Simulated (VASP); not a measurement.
HfN:

```xyz
4
Lattice="3.2500 0.0000 0.0000 -1.6250 2.8146 0.0000 0.0000 0.0000 5.2000" Properties=species:S:1:pos:R:3 pbc="T T T"
Hf    0.0000    0.0000    0.0000
Hf    0.0000    0.0000    2.6000
N     0.0000    1.8764    1.3000
N     1.6250    0.9382    3.9000
```

| Item | Value |
| --- | --- |
| Program | VASP 6.6.1 |
| Task | relaxation of cell and atoms |
| Functional | PBEsol |
| Dispersion | D3(BJ) |
| Potentials or basis | VASP PAW PBE potentials, release 64 (Hf_pv, N) |
| Cutoff | 600 eV |
| k mesh | 6 × 6 × 4 |
| Occupations | fermi-dirac, width 0.05 eV |
| Spin | no spin polarisation |

At the start: pressure -2.6 GPa; volume 11.89 Å³/atom.

How do energy, volume and symmetry change on relaxing?

Over 8 steps the energy falls by 141.2 meV/atom and the volume is 11.54 Å³/atom (-2.9 %); space group P6_3/mmc (No. 194, to 0.1 Å) before and after.

Step by step:
| step | energy change (eV) | largest force (eV/Å) | pressure (GPa) | volume (Å³) |
| --- | --- | --- | --- | --- |
| 1 | 0.0000 | 0.0000 | -2.58 | 47.57 |
| 2 | -0.5030 | 0.0000 | 0.74 | 45.87 |
| 3 | -0.5636 | 0.0000 | -1.18 | 46.35 |
| 4 | -0.5640 | 0.0000 | -1.32 | 46.39 |
| 5 | -0.5637 | 0.0000 | -1.41 | 46.41 |
| 6 | -0.5617 | 0.0000 | 2.46 | 45.78 |
| 7 | -0.5648 | 0.0000 | -0.02 | 46.18 |
| 8 | -0.5649 | 0.0000 | 0.00 | 46.17 |

Final structure:
```
CELL_PARAMETERS angstrom
3.09465 0.00000 0.00000
-1.54733 2.68005 0.00000
0.00000 0.00000 5.56642
ATOMIC_POSITIONS crystal
Hf 0.00000 0.00000 0.00000
Hf 0.00000 0.00000 0.50000
N 0.33333 0.66667 0.25000
N 0.66667 0.33333 0.75000
```

Caveat: the k points lie up to 0.39 Å⁻¹ apart in the final cell, too coarse for converged energies and pressures of a metal; the PAW data sets were made with another functional, which shifts forces and pressure a little.

Timing: the PBEsol+D3(BJ) cell relaxation behind this (4 atoms in its input) took 2.5 min of wall time on one MPI rank of Intel Xeon 8481C. The command was `mpirun -np 1 vasp_std > vasp.out`. The host was shared with other jobs.
